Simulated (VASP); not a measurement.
# SiSbS3 in VASP: notebook, part 2 of 2

VASP 6.6.1. Earlier steps stand in the parts before.

## Step 3: Single point, PBE

This run uses another cell than the first one, of 27.23 Å³/atom.

The input, INCAR:

```
SYSTEM = SiSbS3
PREC = Accurate
ENCUT = 500
EDIFF = 1E-6
ISMEAR = 0
SIGMA = 0.2
LREAL = .FALSE.
LASPH = .TRUE.
NELM = 120
ALGO = Normal
ISIF = 2
LWAVE = .FALSE.
LCHARG = .FALSE.
GGA = PE
NBANDS = 22
GGA_COMPAT = .FALSE.
```

The input, KPOINTS:

```
Automatic mesh
0
G
  4 4 3
  0 0 0
```

The input, POSCAR:

```
SiSbS3
1.0
    2.7883479135     -2.7874365886      0.0000000000
    2.7883479135      2.7874365886      0.0000000000
    0.0000000000      0.0000000000      8.7571940926
Si Sb S
1 1 3
Direct
    0.5000000000      0.5000000000      0.0000000000
    0.0000000000      0.0000000000      0.0000000000
    0.5000000000      0.5000000000      0.2530536736
    0.5000000000      0.5000000000      0.7469463264
    0.5000000000      0.5000000000      0.5000000000
```

Potentials or basis: VASP PAW PBE potentials, release 64 (Si, Sb, S).

Command:

```console
$ cat potpaw_PBE.64/Si/POTCAR potpaw_PBE.64/Sb/POTCAR potpaw_PBE.64/S/POTCAR > POTCAR
$ mpirun -np 1 vasp_std > vasp.out
```

OUTCAR:

```text
SYSTEM = SiSbS3
   PREC = Accurate
   ENCUT = 500
   EDIFF = 1E-6
   ISMEAR = 0
   LREAL = .FALSE.
   LASPH = .TRUE.
   NELM = 120
   ISIF = 2
   GGA = PE

 ion  position               nearest neighbor table
   1  0.500  0.500  0.000-   3 2.22   4 2.22   2 2.79   2 2.79   2 2.79   2 2.79
   2  0.000  0.000  0.000-   1 2.79   1 2.79   1 2.79   1 2.79
   3  0.500  0.500  0.253-   5 2.16   1 2.22
   4  0.500  0.500  0.747-   5 2.16   1 2.22
   5  0.500  0.500  0.500-   3 2.16   4 2.16

  LATTYP: Found a base centered orthorhombic cell.
 ALAT       =     5.5748731772
 B/A-ratio  =     1.0003269401
 C/A-ratio  =     1.5708328807

  Lattice vectors:

 A1 = (  -2.7883479135,  -2.7874365886,   0.0000000000)
 A2 = (   2.7883479135,  -2.7874365886,   0.0000000000)
 A3 = (   0.0000000000,   0.0000000000,   8.7571940926)

Analysis of symmetry for initial positions (statically):
=====================================================================
 Subroutine PRICEL returns:
 Original cell was already a primitive cell.

[... 164 lines left out ...]

 E-fermi :   3.2805     XC(G=0):  -8.3831

 val. band max:        3.2792976913   @ k =   0.5000   0.0000   0.3333
 cond. band min:       3.2914791727   @ k =   0.2500   0.0000   0.3333
 fundamental gap:      0.0121814814
 Fermi energy:         3.2805424393

 k-point     1 :       0.0000    0.0000    0.0000
  band No.  band energies     occupation
      1     -11.6371      2.00000
      2     -10.1329      2.00000
      3      -9.2657      2.00000
      4      -6.0707      2.00000
      5      -3.6876      2.00000
      6      -0.9574      2.00000
[... 339 lines left out ...]
     21      10.1811      0.00000
     22      11.5629      0.00000

------------------------ aborting loop because EDIFF is reached ----------------------------------------

  FORCE on cell =-STRESS in cart. coord.  units (eV):
  Direction    XX          YY          ZZ          XY          YZ          ZX
  --------------------------------------------------------------------------------------
  -------------------------------------------------------------------------------------
  Total       -0.2016425     -0.1882193     -0.0255909     -0.0000000      0.0000000      0.0000000
  in kB       -2.3732624     -2.2152758     -0.3011963     -0.0000000      0.0000000      0.0000000
  external PRESSURE =      -1.6299115 kB  Pullay stress =       0.0000000 kB

 VOLUME and BASIS-vectors are now :
 -----------------------------------------------------------------------------
  energy-cutoff  :      500.00
  volume of cell :      136.13
      direct lattice vectors                 reciprocal lattice vectors
     2.788347913 -2.787436589  0.000000000     0.179317652 -0.179376278  0.000000000
     2.788347913  2.787436589  0.000000000     0.179317652  0.179376278  0.000000000
     0.000000000  0.000000000  8.757194093     0.000000000  0.000000000  0.114191828

 POSITION                                       TOTAL-FORCE (eV/Angst)
 -----------------------------------------------------------------------------------
      2.78835      0.00000      0.00000         0.000000     -0.000000      0.000000
      0.00000      0.00000      0.00000         0.000000     -0.000000      0.000000
      2.78835      0.00000      2.21604        -0.000000     -0.000000      0.029196
      2.78835      0.00000      6.54115        -0.000000     -0.000000     -0.029196
      2.78835      0.00000      4.37860         0.000000      0.000000      0.000000
 -----------------------------------------------------------------------------------
    total drift:                                0.000000      0.000000      0.000000

  FREE ENERGIE OF THE ION-ELECTRON SYSTEM (eV)
  ---------------------------------------------------
  free  energy   TOTEN  =       -19.3485975813 eV

  energy  without entropy=      -19.2435592345  energy(sigma->0) =      -19.29607841
```

OSZICAR:

```text
N       E                     dE             d eps       ncg     rms          rms(c)
DAV:   1     0.126304551665E+03    0.12630E+03   -0.98458E+03   616   0.940E+02
DAV:   2    -0.874695443500E+01   -0.13505E+03   -0.13115E+03   820   0.173E+02
DAV:   3    -0.197135622656E+02   -0.10967E+02   -0.10690E+02   770   0.521E+01
DAV:   4    -0.199300762995E+02   -0.21651E+00   -0.21614E+00   772   0.846E+00
DAV:   5    -0.199362799692E+02   -0.62037E-02   -0.62031E-02   824   0.142E+00    0.161E+01
DAV:   6    -0.196090942767E+02    0.32719E+00   -0.58657E+00   776   0.633E+00    0.990E+00
DAV:   7    -0.195397029411E+02    0.69391E-01   -0.44192E+00   728   0.652E+00    0.585E+00
DAV:   8    -0.193462674063E+02    0.19344E+00   -0.92170E-01   726   0.323E+00    0.110E+00
DAV:   9    -0.193493971681E+02   -0.31298E-02   -0.64836E-02   736   0.119E+00    0.518E-01
DAV:  10    -0.193485956577E+02    0.80151E-03   -0.43654E-03   748   0.337E-01    0.283E-01
DAV:  11    -0.193485661844E+02    0.29473E-04   -0.11828E-03   736   0.163E-01    0.123E-01
DAV:  12    -0.193485924572E+02   -0.26273E-04   -0.13934E-04   772   0.611E-02    0.314E-02
DAV:  13    -0.193485948029E+02   -0.23458E-05   -0.12631E-05   774   0.206E-02    0.201E-02
DAV:  14    -0.193485975443E+02   -0.27413E-05   -0.79353E-06   718   0.136E-02    0.733E-03
DAV:  15    -0.193485975813E+02   -0.37034E-07   -0.71569E-07   506   0.474E-03
   1 F= -.19348598E+02 E0= -.19296078E+02  d E =-.105038E+00
```

stdout:

```text
POSCAR found type information on POSCAR SiSbS
 POSCAR found :  3 types and       5 ions
 scaLAPACK will be used
 LDA part: xc-table for (Slater+PW92), standard interpolation
 POSCAR, INCAR and KPOINTS ok, starting setup
 FFT: planning ... GRIDC
 FFT: planning ... GRID_SOFT
 FFT: planning ... GRID
 WAVECAR not read
 entering main loop
```

Run time: 37 s. Hardware: 1 thread of Intel Xeon (Emerald Rapids), shared host; peak memory 0.24 GiB.

Results:

```
Free energy            : -19.3486 eV
Pressure               : -0.2 GPa
Largest force          : 0.029 eV/Å
Band gap on the k mesh : zero (an odd number of electrons rules out a gap without spin polarisation)
```

Forces in eV/Å, atoms in the order of the input:
```
Si   0.000  0.000  0.000
Sb   0.000  0.000  0.000
S    0.000  0.000  0.029
S    0.000  0.000 -0.029
S    0.000  0.000  0.000
```

Caveat: the k points lie up to 0.40 Å⁻¹ apart, too coarse for converged energies and pressures of a metal; spin-orbit coupling is left out, which moves the levels of the heavy elements; an odd number of electrons without spin polarisation forces a metal; a magnetic or distorted state may lie lower.

## Step 4: Single point, PBE

This run uses another cell than the first one, of 27.27 Å³/atom.

The input, INCAR:

```
  ALGO = Normal
  EDIFF = 1E-6
  ENCUT = 500
  GGA = PE
  GGA_COMPAT = False
  ISIF = 2
  ISMEAR = 0
  LASPH = True
  LCHARG = True
  LELF = True
  LREAL = False
  LVHAR = True
  LWAVE = False
  NBANDS = 22
  NELM = 120
  PREC = Accurate
  SIGMA = 0.2
```

The input, KPOINTS:

```
k-points
0
Gamma
  4 4 2
```

The input, POSCAR:

```
SiSbS3
1.0
    3.9601324508      0.0000000000      0.0000000000
    0.0000000000      3.9601324508      0.0000000000
    0.0000000000      0.0000000000      8.6950425820
Si Sb S
1 1 3
Direct
    0.5000000000      0.5000000000      0.0000000000
    0.0000000000      0.0000000000      0.0000000000
    0.5000000000      0.5000000000      0.2529871942
    0.5000000000      0.5000000000      0.7470128058
    0.5000000000      0.5000000000      0.5000000000
```

Potentials or basis: VASP PAW PBE potentials, release 64 (Si, Sb, S).

Command:

```console
$ cat potpaw_PBE.64/Si/POTCAR potpaw_PBE.64/Sb/POTCAR potpaw_PBE.64/S/POTCAR > POTCAR
$ mpirun -np 1 vasp_std > vasp.out
```

OUTCAR:

```text
EDIFF = 1E-6
   ENCUT = 500
   GGA = PE
   ISIF = 2
   ISMEAR = 0
   LASPH = True
   LREAL = False
   NELM = 120
   PREC = Accurate

 ion  position               nearest neighbor table
   1  0.500  0.500  0.000-   3 2.20   4 2.20   2 2.80   2 2.80   2 2.80   2 2.80
   2  0.000  0.000  0.000-   1 2.80   1 2.80   1 2.80   1 2.80
   3  0.500  0.500  0.253-   5 2.15   1 2.20
   4  0.500  0.500  0.747-   5 2.15   1 2.20
   5  0.500  0.500  0.500-   3 2.15   4 2.15

[... 489 lines left out ...]
  --------------------------------------------------------------------------------------
  -------------------------------------------------------------------------------------
  Total       -0.0248137     -0.0248137     -0.0603965      0.0000000      0.0000000      0.0000000
  in kB       -0.2915491     -0.2915491     -0.7096288      0.0000000      0.0000000      0.0000000
  external PRESSURE =      -0.4309090 kB  Pullay stress =       0.0000000 kB

 VOLUME and BASIS-vectors are now :
 -----------------------------------------------------------------------------
  energy-cutoff  :      500.00
  volume of cell :      136.36
      direct lattice vectors                 reciprocal lattice vectors
     3.960132451  0.000000000  0.000000000     0.252516807  0.000000000  0.000000000
     0.000000000  3.960132451  0.000000000     0.000000000  0.252516807  0.000000000
     0.000000000  0.000000000  8.695042582     0.000000000  0.000000000  0.115008062

 POSITION                                       TOTAL-FORCE (eV/Angst)
 -----------------------------------------------------------------------------------
      1.98007      1.98007      0.00000         0.000000      0.000000      0.000000
      0.00000      0.00000      0.00000         0.000000      0.000000      0.000000
      1.98007      1.98007      2.19973         0.000000      0.000000      0.012752
      1.98007      1.98007      6.49531         0.000000     -0.000000     -0.012752
      1.98007      1.98007      4.34752         0.000000      0.000000      0.000000
 -----------------------------------------------------------------------------------
    total drift:                                0.000000      0.000000      0.000000

  FREE ENERGIE OF THE ION-ELECTRON SYSTEM (eV)
  ---------------------------------------------------
  free  energy   TOTEN  =       -19.3328941122 eV

  energy  without entropy=      -19.2322366130  energy(sigma->0) =      -19.28256536
```

OSZICAR:

```text
N       E                     dE             d eps       ncg     rms          rms(c)
DAV:   1     0.127136159814E+03    0.12714E+03   -0.99401E+03   528   0.943E+02
DAV:   2    -0.861095405447E+01   -0.13575E+03   -0.13119E+03   720   0.171E+02
DAV:   3    -0.196543458667E+02   -0.11043E+02   -0.10785E+02   660   0.523E+01
DAV:   4    -0.198732057589E+02   -0.21886E+00   -0.21848E+00   662   0.856E+00
DAV:   5    -0.198788053480E+02   -0.55996E-02   -0.55975E-02   670   0.135E+00    0.161E+01
DAV:   6    -0.195769699898E+02    0.30184E+00   -0.56961E+00   656   0.581E+00    0.981E+00
DAV:   7    -0.194954329936E+02    0.81537E-01   -0.38005E+00   628   0.614E+00    0.570E+00
DAV:   8    -0.193318102110E+02    0.16362E+00   -0.10802E+00   624   0.304E+00    0.105E+00
DAV:   9    -0.193335054510E+02   -0.16952E-02   -0.52967E-02   618   0.109E+00    0.478E-01
DAV:  10    -0.193328495761E+02    0.65587E-03   -0.32616E-03   678   0.299E-01    0.249E-01
DAV:  11    -0.193328836938E+02   -0.34118E-04   -0.95736E-04   636   0.155E-01    0.819E-02
DAV:  12    -0.193328895713E+02   -0.58775E-05   -0.14451E-04   624   0.607E-02    0.363E-02
DAV:  13    -0.193328915449E+02   -0.19736E-05   -0.11009E-05   646   0.177E-02    0.238E-02
DAV:  14    -0.193328939526E+02   -0.24077E-05   -0.48921E-06   606   0.114E-02    0.655E-03
DAV:  15    -0.193328941122E+02   -0.15963E-06   -0.34325E-07   462   0.310E-03
   1 F= -.19332894E+02 E0= -.19282565E+02  d E =-.100657E+00
```

stdout:

```text
POSCAR found type information on POSCAR SiSbS
 POSCAR found :  3 types and       5 ions
 scaLAPACK will be used
 LDA part: xc-table for (Slater+PW92), standard interpolation
 POSCAR, INCAR and KPOINTS ok, starting setup
 FFT: planning ... GRIDC
 FFT: planning ... GRID_SOFT
 FFT: planning ... GRID
 WAVECAR not read
 entering main loop
```

Wall time 34 s (1 thread of Intel Xeon 8481C, shared host); peak memory 0.24 GiB.

Results:

| Item | Value |
| --- | --- |
| Free energy | -19.3329 eV |
| Pressure | 0.0 GPa |
| Largest force | 0.013 eV/Å |
| Band gap on the k mesh | zero (an odd number of electrons rules out a gap without spin polarisation) |

Forces on the atoms (eV/Å):
```
Si   0.000  0.000  0.000
Sb   0.000  0.000  0.000
S    0.000  0.000  0.013
S    0.000  0.000 -0.013
S    0.000  0.000  0.000
```

Caveat: the k points lie up to 0.40 Å⁻¹ apart, too coarse for converged energies and pressures of a metal; spin-orbit coupling is left out, which moves the levels of the heavy elements; an odd number of electrons without spin polarisation forces a metal; a magnetic or distorted state may lie lower.

## Step 5: The runs side by side

| task | cell | k mesh | gap on the mesh (eV) | pressure (GPa) | largest force (eV/Å) |
| --- | --- | --- | --- | --- | --- |
| relaxation of cell and atoms | relaxed from a = 4.334, b = 4.334, c = 7.469 Å, 5 atoms, atomic positions A | 4 × 4 × 2 | none | 0.2 | 0.05 |
| single point | a = 3.943, b = 3.943, c = 8.757 Å, 5 atoms, atomic positions B | 4 × 4 × 3 | none | -0.2 | 0.03 |
| single point | a = 3.960, b = 3.960, c = 8.695 Å, 5 atoms, atomic positions B | 4 × 4 × 2 | none | 0.0 | 0.01 |

Alike in all rows: level PBE; potentials or basis VASP PAW PBE potentials, release 64 (Si, Sb, S); no spin polarisation; cutoff (eV) 500; smearing gaussian 0.2 eV.

Caveats: all runs use coarse meshes; spin-orbit coupling is left out, which moves the levels of the heavy elements; an odd number of electrons without spin polarisation forces a metal; a magnetic or distorted state may lie lower; a cell axis changed by over 15 % at a fixed basis, so the end point is rough (at least some runs); the relaxation stopped at a loose force limit of 0.08 eV/Å, so its end isn't a converged minimum (at least some runs).

Total energies depend on the potentials used, so only differences within one code and one set of settings carry meaning.

The gap in the log of VASP goes by the Fermi energy; the results here count the filled bands.